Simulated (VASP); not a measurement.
**Rh3O4: single point with r2SCAN**

Crystal: Rh3O4.

```
Rh O
1.0
     0.00000    4.21817    4.21817
     4.21817    0.00000    4.21817
     4.21817    4.21817    0.00000
Rh O
6 8
Cartesian
  1.0545 1.0545 1.0545
  7.3818 7.3818 7.3818
  4.2182 4.2182 4.2182
  4.2182 2.1091 2.1091
  2.1091 2.1091 4.2182
  2.1091 4.2182 2.1091
  2.2019 2.2019 2.2019
  6.2345 4.3110 4.3110
  4.1254 4.1254 2.2019
  4.3110 6.2345 4.3110
  2.2019 4.1254 4.1254
  6.2345 6.2345 6.2345
  4.1254 2.2019 4.1254
  4.3110 4.3110 6.2345
```

```
Program                : VASP 6.6.1
Task                   : single point
Functional             : r2SCAN
Potentials or basis    : VASP PAW PBE potentials, release 64 (Rh_pv, O)
Cutoff                 : 520 eV
k mesh                 : 7 × 7 × 7
Occupations            : fermi-dirac, width 0.0597 eV
Spin                   : no spin polarisation
Dipole correction      : no
Further INCAR settings : ALGO = Normal; EDIFF = 1e-07; NBANDS = 82
```

| Item | Value |
| --- | --- |
| Pressure | 17.1 GPa |
| Largest force | 0.498 eV/Å |
| Band gap on the k mesh | zero (bands 69 and 70 overlap by 0.05 eV) |

Forces on the atoms (eV/Å):
```
Rh   0.000  0.000  0.000
Rh   0.000  0.000  0.000
Rh   0.000  0.000  0.000
Rh   0.000  0.000  0.000
Rh   0.000  0.000  0.000
Rh   0.000  0.000  0.000
O    0.287  0.287  0.287
O   -0.287  0.287  0.287
O   -0.287 -0.287  0.287
O    0.287 -0.287  0.287
O    0.287 -0.287 -0.287
O   -0.287 -0.287 -0.287
O   -0.287  0.287 -0.287
O    0.287  0.287 -0.287
```

Levels at points of the mesh, in eV from the Fermi level:
| k point | band 65 | band 66 | band 67 | band 68 | band 69 | band 70 | band 71 | band 72 | band 73 | band 74 |
| --- | --- | --- | --- | --- | --- | --- | --- | --- | --- | --- |
| (0.00, 0.00, 0.00) | -1.13 | -1.13 | -0.89 | -0.89 | -0.89 | 0.61 | 0.61 | 0.61 | 2.25 | 2.25 |

Wall time 28 min on 1 thread of Intel(R) Xeon(R) Platinum 8259CL CPU @ 2.50GHz (Skylake/Cascade Lake), on a shared host, peak memory 0.45 GiB.

Caveat: the cell stands under pressure; the PAW data sets were made with another functional, which shifts forces and pressure a little.
